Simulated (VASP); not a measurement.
Here is a VASP 6.6.1 calculation.

Contents of INCAR:

```
  ALGO = Normal
  EDIFF = 1E-6
  ENCUT = 520
  GGA = CA
  GGA_COMPAT = False
  ISIF = 2
  ISMEAR = -1
  LASPH = True
  LCHARG = False
  LREAL = Auto
  LWAVE = False
  NBANDS = 86
  NELECT = 128.0
  NELM = 120
  PREC = Accurate
  SIGMA = 0.01
```

KPOINTS

```
Automatic mesh
0
Gamma
  1 1 1
  0.25 0.25 0.25
```

Contents of POSCAR:

```
Al16SiN15
1.0
    6.2595139128      0.0000000578      0.0000000000
   -3.1297570064      5.4208980350      0.0000000000
    0.0000000000      0.0000000000     10.0348065929
Al N Si
16 15 1
Direct
    0.3336931375      0.1631284697      0.2525980208
    0.1651006927      0.3319998248      0.4982025386
    0.3284038467      0.1683836784      0.7557312258
    0.1645140879      0.3324748326      1.0074409003
    0.3339261134      0.6704996756      0.2522888324
    0.1939724777      0.8479563902      0.5142930640
    0.3283888234      0.6599763789      0.7556108927
    0.1682618372      0.8342603289      0.9922254109
    0.8263765453      0.1630446433      0.2522168713
    0.6496001402      0.3036583988      0.5142194995
    0.8369389621      0.1686074791      0.7556908991
    0.6623814968      0.3285211088      0.9922302836
    0.8313117878      0.6654504202      0.2122141677
    0.6484290067      0.8487698680      0.5142954531
    0.8308326434      0.6661049422      0.7384534625
    0.6618449415      0.8350956603      0.9926648868
    0.3315535932      0.1661444898      0.4424612603
    0.1657734181      0.3312175730      0.1956334278
    0.3263500103      0.1701932187      0.9407678672
    0.1655473047      0.3311054217      0.6898918670
    0.3304658592      0.6700748047      0.4424969283
    0.1779982776      0.8369169141      0.1770016848
    0.3257657396      0.6590872561      0.9406023299
    0.1771046089      0.8371993885      0.7032923049
    0.8269923741      0.1666233318      0.4423782201
    0.6598576645      0.3189878949      0.1769949819
    0.8377338485      0.1711726305      0.9407123776
    0.6596400565      0.3197008118      0.7032984180
    0.6598069800      0.8368967635      0.1778082766
    0.8292248380      0.6674504764      0.9367165168
    0.6598068650      0.8372385949      0.7028091971
    0.8299398665      0.6679304594      0.4309145303
```

Potentials or basis: VASP PAW LDA potentials, release 64 (Al, N, Si).

Command:

```bash
$ cat potpaw_LDA.64/Al/POTCAR potpaw_LDA.64/N/POTCAR potpaw_LDA.64/Si/POTCAR > POTCAR
$ mpirun -np 1 vasp_std > vasp.out
```

(1) What does it give for the largest force?

Answers

(1) 0.320 eV/Å.

Caveat: the k points lie up to 0.58 Å⁻¹ apart; the cell carries a net charge on a neutralising background, which shifts energy and pressure.

The LDA single point behind this (32 atoms in its input) needed 5.6 min on one MPI rank of Intel Xeon (Emerald Rapids). The host was shared with other jobs, which can slow a run.
